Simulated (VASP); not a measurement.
# Pb (I4/mmm) in VASP: single point with PBE

Aim: the single point of Pb with PBE.

Everything below comes from runs of VASP 6.6.1. Logs are shortened: lines on timing, memory, paths and dates and some standing lists are left out, and cuts for length are marked.

**1. The cell of the first run**

The structure is tetragonal, space group I4/mmm (No. 139). The conventional cell has a = 4.246 Å, b = 4.246 Å, c = 3.556 Å, α = 90.00°, β = 90.00°, γ = 90.00°. Within 4.6 Å of Pb (site symmetry 4/mmm) lie 14 Pb at 3.49 to 4.25 Å.

**2. Single point, PBE**

INCAR

```
SYSTEM = Pb
ALGO = Normal
EDIFF = 1E-7
ENCUT = 520
GGA = PE
ISIF = 2
ISMEAR = 0
LASPH = .TRUE.
LCHARG = .TRUE.
LELF = .TRUE.
LREAL = .FALSE.
LVHAR = .TRUE.
LWAVE = .FALSE.
NBANDS = 13
NELM = 100
PREC = Accurate
SIGMA = 0.1
```

KPOINTS

```
k-points
0
G
  10 10 10
  0 0 0
```

POSCAR

```
Pb
1.0
   -2.1230283600      2.1230283600      1.7777934153
    2.1230283600     -2.1230283600      1.7777934153
    2.1230283600      2.1230283600     -1.7777934153
Pb
1
Direct
    0.0000000000      0.0000000000      0.0000000000
```

Potentials or basis: VASP PAW PBE potentials, release 64 (Pb_d).

Started as:

```bash
$ cat potpaw_PBE.64/Pb_d/POTCAR > POTCAR
$ mpirun -np 1 vasp_std > vasp.out
```

OUTCAR:

```text
SYSTEM = Pb
   EDIFF = 1E-7
   ENCUT = 520
   GGA = PE
   ISIF = 2
   ISMEAR = 0
   LASPH = .TRUE.
   LREAL = .FALSE.
   NELM = 100
   PREC = Accurate

 ion  position               nearest neighbor table
   1  0.000  0.000  0.000-

  LATTYP: Found a body centered tetragonal cell.
 ALAT       =     4.2460567200
 C/A-ratio  =     0.8373856180

  Lattice vectors:

 A1 = (  -2.1230283600,   2.1230283600,   1.7777934153)
 A2 = (   2.1230283600,  -2.1230283600,   1.7777934153)
 A3 = (   2.1230283600,   2.1230283600,  -1.7777934153)

Analysis of symmetry for initial positions (statically):
=====================================================================
 Subroutine PRICEL returns:
 Original cell was already a primitive cell.

 Routine SETGRP: Setting up the symmetry group for a
 body centered tetragonal supercell.

 Subroutine GETGRP returns: Found 16 space group operations
 (whereof 16 operations were pure point group operations)
 out of a pool of 16 trial point group operations.

The static configuration has the point symmetry D_4h.

Analysis of symmetry for dynamics (positions and initial velocities):
=====================================================================
 Subroutine PRICEL returns:
 Original cell was already a primitive cell.

 Routine SETGRP: Setting up the symmetry group for a
 body centered tetragonal supercell.

 Subroutine GETGRP returns: Found 16 space group operations
 (whereof 16 operations were pure point group operations)
 out of a pool of 16 trial point group operations.

The dynamic configuration has the point symmetry D_4h.

 Subroutine INISYM returns: Found 16 space group operations
 (whereof 16 operations are pure point group operations),
 and found     1 'primitive' translations

----------------------------------------------------------------------------------------

                                     Primitive cell

  volume of cell :      32.0518

  direct lattice vectors                    reciprocal lattice vectors
    -2.123028360  2.123028360  1.777793415     0.000000000  0.235512633  0.281247526
     2.123028360 -2.123028360  1.777793415     0.235512633  0.000000000  0.281247526
     2.123028360  2.123028360 -1.777793415     0.235512633  0.235512633  0.000000000

  length of vectors
     3.489276180  3.489276180  3.489276180     0.366832893  0.366832893  0.333065160

[... 85 lines left out ...]
   ISYM   =      2    0-nonsym 1-usesym 2-fastsym
   POTIM  = 0.5000    time-step for ionic-motion
   TEBEG  =    0.0;   TEEND  =   0.0 temperature during run
   PSTRESS=    0.0 pullay stress
   NELECT =      14.0000    total number of electrons
   NUPDOWN=      -1.0000    fix difference up-down
   EMIN   =  10.00;   EMAX   =-10.00  energy-range for DOS
   EFERMI =   0.00;   METHOD = LEGACY
   ISMEAR =     0;   SIGMA  =   0.10  broadening in eV -4-tet -1-fermi 0-gaus
   EFERMI_NEDOS =   21; number of points for ismear=-14 and -15
   IALGO  =     38    algorithm
   IMIX   =      4    mixing-type and parameters
     AMIX     =   0.40;   BMIX     =  1.00
     AMIX_MAG =   1.60;   BMIX_MAG =  1.00
  volume/ion in A,a.u.               =      32.05       216.30
  Fermi-wavevector in a.u.,A,eV,Ry     =   1.242129  2.347283 20.992203  1.542883
  Thomas-Fermi vector in A             =   2.376496
   LORBIT       =      0    0 simple, 1 ext, 2 COOP (PROOUT), +10 PAW based schemes
   GGA     = PE    functional components
   LHFCALC =     F    Hartree Fock is set to
   AEXX    =    0.0000 exact exchange contribution
   IVDW    =     0    specifies the selected vdW correction
   LEPSILON=     F    determine dielectric tensor
   LRPA    =     F    only Hartree local field effects (RPA)
 non-spin polarized calculation
 Gauss-broadening in eV      SIGMA  =   0.10
  energy-cutoff  :      520.00
  volume of cell :       32.05
 maximum number of plane-waves:       885
 NGX is ok and might be reduce to    28
   NGX = 13   NGY = 13   NGZ = 13

 number of electron      13.9999998 magnetization

 Free energy of the ion-electron system (eV)
  ---------------------------------------------------
  ext. energy  EPLUGINS =         0.00000000
  ---------------------------------------------------
  free energy    TOTEN  =        -3.53236373 eV

  energy without entropy =       -3.52885608  energy(sigma->0) =       -3.53060990

 E-fermi :   6.6745     XC(G=0):  -9.9159

 val. band max:        6.6118145617   @ k =   0.2000   0.2000   0.2000
 cond. band min:       6.6933303317   @ k =   0.4000   0.3000   0.1000
 fundamental gap:      0.0815157700
 Fermi energy:         6.6745343954

 k-point     1 :       0.0000    0.0000    0.0000
  band No.  band energies     occupation
      1     -10.4620      2.00000
      2     -10.3514      2.00000
      3     -10.3514      2.00000
      4     -10.3095      2.00000
      5     -10.1753      2.00000
      6      -4.7403      2.00000
      7      12.9778      0.00000
      8      12.9778      0.00000
      9      14.8985      0.00000
     10      16.7184      0.00000
     11      17.6290      0.00000
     12      17.8969      0.00000
     13      17.8969      0.00000
[... 354 lines left out ...]
  band No.  band energies     occupation
      1     -10.4259      2.00000
      2     -10.3023      2.00000
      3     -10.2619      2.00000
      4     -10.2077      2.00000
      5     -10.1798      2.00000
      6      -0.8499      2.00000
      7       4.4230      2.00000
      8       5.7556      2.00000
      9      10.8570      0.00000
     10      15.5017      0.00000
     11      17.4825      0.00000
     12      21.0890      0.00000
     13      21.8179      0.00000

 [... further k-points ...]

------------------------ aborting loop because EDIFF is reached ----------------------------------------

  FORCE on cell =-STRESS in cart. coord.  units (eV):
  Direction    XX          YY          ZZ          XY          YZ          ZX
  --------------------------------------------------------------------------------------
  -------------------------------------------------------------------------------------
  Total       -0.0007707     -0.0007707     -0.0365687      0.0000000     -0.0000000      0.0000000
  in kB       -0.0385239     -0.0385239     -1.8279601      0.0000000     -0.0000000      0.0000000
  external PRESSURE =      -0.6350026 kB  Pullay stress =       0.0000000 kB

 VOLUME and BASIS-vectors are now :
 -----------------------------------------------------------------------------
  energy-cutoff  :      520.00
  volume of cell :       32.05
      direct lattice vectors                 reciprocal lattice vectors
    -2.123028360  2.123028360  1.777793415     0.000000000  0.235512633  0.281247526
     2.123028360 -2.123028360  1.777793415     0.235512633  0.000000000  0.281247526
     2.123028360  2.123028360 -1.777793415     0.235512633  0.235512633  0.000000000

 POSITION                                       TOTAL-FORCE (eV/Angst)
 -----------------------------------------------------------------------------------
      0.00000      0.00000      0.00000        -0.000000      0.000000      0.000000
 -----------------------------------------------------------------------------------
    total drift:                               -0.000000     -0.000000     -0.000000

  FREE ENERGIE OF THE ION-ELECTRON SYSTEM (eV)
  ---------------------------------------------------
  free  energy   TOTEN  =        -3.5323637272 eV

  energy  without entropy=       -3.5288560751  energy(sigma->0) =       -3.53060990
```

Run time: 25 s. Hardware: 1 thread of Intel Xeon Platinum 8488C (Sapphire Rapids), shared host; peak memory 0.18 GiB.

Results:

```yaml
Free_energy: -3.5324 eV
Pressure: -0.1 GPa
Band_gap_on_the_k_mesh: zero (band 7 reaches 12.98 eV, above the bottom of band 8 at 5.11 eV)
```

Stress tensor (GPa, compression positive):
```
 0.00  0.00  0.00
 0.00  0.00  0.00
 0.00  0.00 -0.18
```

Levels at points of the mesh, in eV from the Fermi level:
| k point | band 3 | band 4 | band 5 | band 6 | band 7 | band 8 | band 9 | band 10 | band 11 | band 12 |
| --- | --- | --- | --- | --- | --- | --- | --- | --- | --- | --- |
| (0.00, 0.00, 0.00) | -17.03 | -16.98 | -16.85 | -11.41 | 6.30 | 6.30 | 8.22 | 10.04 | 10.95 | 11.22 |
| (0.50, 0.00, 0.00) | -16.91 | -16.81 | -16.77 | -7.48 | -3.63 | 2.84 | 4.08 | 6.64 | 7.99 | 12.56 |
| (0.50, 0.50, 0.00) | -16.98 | -16.91 | -16.77 | -8.43 | -4.04 | 4.97 | 6.82 | 9.23 | 10.77 | 10.93 |
| (0.50, 0.50, 0.50) | -16.80 | -16.80 | -16.76 | -5.82 | -1.21 | -1.21 | 1.99 | 3.78 | 6.09 | 16.73 |

Caveat: spin-orbit coupling is left out, which moves the levels of the heavy elements.
